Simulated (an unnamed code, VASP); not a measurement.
# One calculation of Na, two programs

File INCAR:

```
SYSTEM = Na
ALGO = Fast
EDIFF = 1E-7
ENCUT = 520
GGA = PE
ISIF = 2
ISMEAR = 0
LASPH = .True.
LCHARG = .False.
LREAL = .False.
LWAVE = .False.
NBANDS = 14
NELM = 100
PREC = Accurate
SIGMA = 0.15
```

The input KPOINTS:

```
k-points
0
Gamma
  15 15 8
  0 0 0
```

Contents of POSCAR:

```
Na
1.0
    3.7449956804      0.0000000000      0.0000000000
   -1.8724978402      3.2432613963      0.0000000000
    0.0000000000      0.0000000000      6.1030356778
Na
2
Direct
    0.2710368663      0.6666666667      0.2500000000
    0.7289631337      0.3333333333      0.7500000000
```

Input for the unnamed code:

```yaml
crystal:
  lattice:
    - [3.7449956804, 0.0, 0.0]
    - [-1.8724978402, 3.2432613963, 0.0]
    - [0.0, 0.0, 6.1030356778]
  atoms:
    - { symbol: Na, position: [0.2710368663, 0.6666666667, 0.25] }
    - { symbol: Na, position: [0.7289631337, 0.3333333333, 0.75] }
basis:
  ecutwfc: 520.0
kpoints:
  mp_grid: { grid: [15, 15, 8] }
hamiltonian:
  xc: pbe
scf:
  occupations: { method: gaussian, width: 0.15 }
output:
  forces: true
  stress: true
  eigenvalues: true
```

Change from the starting cell: mode 4 frozen in at -0.233 Å, equal normal strain along x and y +0.0000.

Alike in both runs: task single point; functional PBE; k mesh 15 × 15 × 8; occupations gaussian, width 0.15 eV; no spin polarisation.

```csv
,VASP,unnamed code
version,VASP 6.6.1,unnamed code
potentials or method,"VASP PAW PBE potentials, release 64 (Na_pv)","scalar-relativistic, plane waves, PAW"
plane-wave cutoff (eV),520,520
valence electrons in the cell,14,18
```

|  | VASP | unnamed code | unnamed code less VASP |
| --- | --- | --- | --- |
| gap on the k mesh at the Fermi level (eV) | none | none | - |
| pressure (GPa) | 0.0 | 0.0 | -0.01 |
| traceless stress, the component that is largest in VASP (GPa) | 0.33 | 0.33 | -0.001 |
| rms of the force components (eV/Å) | 0.034 | 0.034 | -0.0002 |

Atom by atom the forces differ by 0.000 eV/Å (rms over components). A gap of «none» marks a metal or a gap that the smearing closes. The functional is the same, so the differences come from potentials, cutoffs and numerics. VASP's potentials hold 14 valence electrons a cell and the unnamed code's 18, so a difference there can come from the potentials and not from the codes.

Time and hardware:

|  | unnamed code | VASP |
| --- | --- | --- |
| wall time | 11 s | not given |
| run on | 1 thread | 1 core |
| processor | AMD EPYC 9R45 (Zen 5) | Intel Xeon 6975P-C (Granite Rapids) |
| launch command | `dft run input.yaml --threads 1 --pin off --max-ram 2048MiB --backend cpu --events-out ev --progress --plain --runs-dir out` | `mpirun -np 1 vasp_std > vasp.out` |

Each run was timed once on a shared host, so it is rough. A run may also have computed things that aren't shown. The unnamed code was a development build. These times show the scale of the cost.
